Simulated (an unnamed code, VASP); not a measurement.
Two plane-wave programs on MoS2

The input INCAR:

```
SYSTEM = MoS2
PREC     = Accurate       ! precision mode
ENCUT    = 520            ! plane-wave cutoff, eV
EDIFF    = 1E-6           ! SCF threshold, eV
ISMEAR   = 0              ! smearing method
SIGMA    = 0.15           ! smearing width, eV
LREAL    = .False.        ! projectors in reciprocal space
LASPH    = .True.         ! aspherical terms in the spheres
NELM     = 100            ! most SCF steps
ALGO     = Normal         ! electronic algorithm
ISIF     = 2              ! what is computed and relaxed
LWAVE    = .False.        ! write WAVECAR
LCHARG   = .True.         ! write CHGCAR
GGA      = PE             ! functional
IVDW     = 12             ! dispersion correction
LELF     = .True.         ! ELF
LVHAR    = .True.       
NBANDS   = 20             ! bands
```

KPOINTS

```
regular mesh
0
Gamma
  15 15 15
  0 0 0
```

Contents of POSCAR:

```
MoS2
1.0
    1.5671157387      0.8414404650      5.9549887142
   -1.5671157387      0.8414404650      5.9549887142
    0.0000000000     -1.6828809301      5.9549887142
Mo S
1 2
Direct
    0.0000000000      0.0000000000      0.0000000000
    0.7315023783      0.7315023783      0.8061065869
    0.2684976217      0.2684976217      0.1938934131
```

Input for the unnamed code:

```yaml
crystal:
  lattice:
    - [1.5671157387, 0.841440465, 5.9549887142]
    - [-1.5671157387, 0.841440465, 5.9549887142]
    - [0.0, -1.6828809301, 5.9549887142]
  atoms:
    - { symbol: Mo, position: [0.0, 0.0, 0.0] }
    - { symbol: S, position: [0.7315023783, 0.7315023783, 0.8061065869] }
    - { symbol: S, position: [0.2684976217, 0.2684976217, 0.1938934131] }
basis:
  ecutwfc: 420
kpoints:
  mp_grid: { grid: [15, 15, 15] }
hamiltonian:
  xc: pbe
  pseudopotentials: { kind: paw, paw: { folder: soft_1 } }
  dispersion: d3bj
scf:
  occupations: { method: gaussian, width: 0.15 }
output:
  forces: true
  stress: true
  eigenvalues: true
```

Change from the starting cell: mode 7 frozen in at -0.135 Å, normal strain along y -0.0700.

Alike in both runs: task single point; functional PBE; dispersion D3(BJ); k mesh 15 × 15 × 15; occupations gaussian, width 0.15 eV; no spin polarisation.

|  | VASP | unnamed code |
| --- | --- | --- |
| version | VASP 6.6.1 | unnamed code |
| potentials or method | VASP PAW PBE potentials, release 64 (Mo_sv, S) | scalar-relativistic, plane waves, PAW |
| plane-wave cutoff (eV) | 520 | 420 |
| valence electrons in the cell | 26 | 26 |

```csv
,VASP,unnamed code,unnamed code less VASP
gap on the k mesh at the Fermi level (eV),none,none,-
pressure (GPa),12.4,12.5,+0.14
"traceless stress, the component that is largest in VASP (GPa)",7.34,7.35,+0.010
rms of the force components (eV/Å),0.542,0.549,+0.0067
```

Atom by atom the forces differ by 0.008 eV/Å (rms over components). A gap of «none» marks a metal or a gap that the smearing closes.

Run times:

|  | unnamed code | VASP |
| --- | --- | --- |
| wall time | 38 s | not given |
| run on | 2 threads | 1 core |
| processor | Arm Neoverse N1 | Intel Xeon Platinum 8488C (Sapphire Rapids) |
| launch command | `dft run input.yaml --threads 2 --pin off --max-ram 4096MiB --backend cpu --events-out ev --progress --plain --runs-dir out` | `mpirun -np 1 vasp_std > vasp.out` |

Each run was timed once on a host shared with other jobs, which can slow it. A run may also have computed things that aren't shown. The unnamed code was a development build. These times show the scale of the cost.
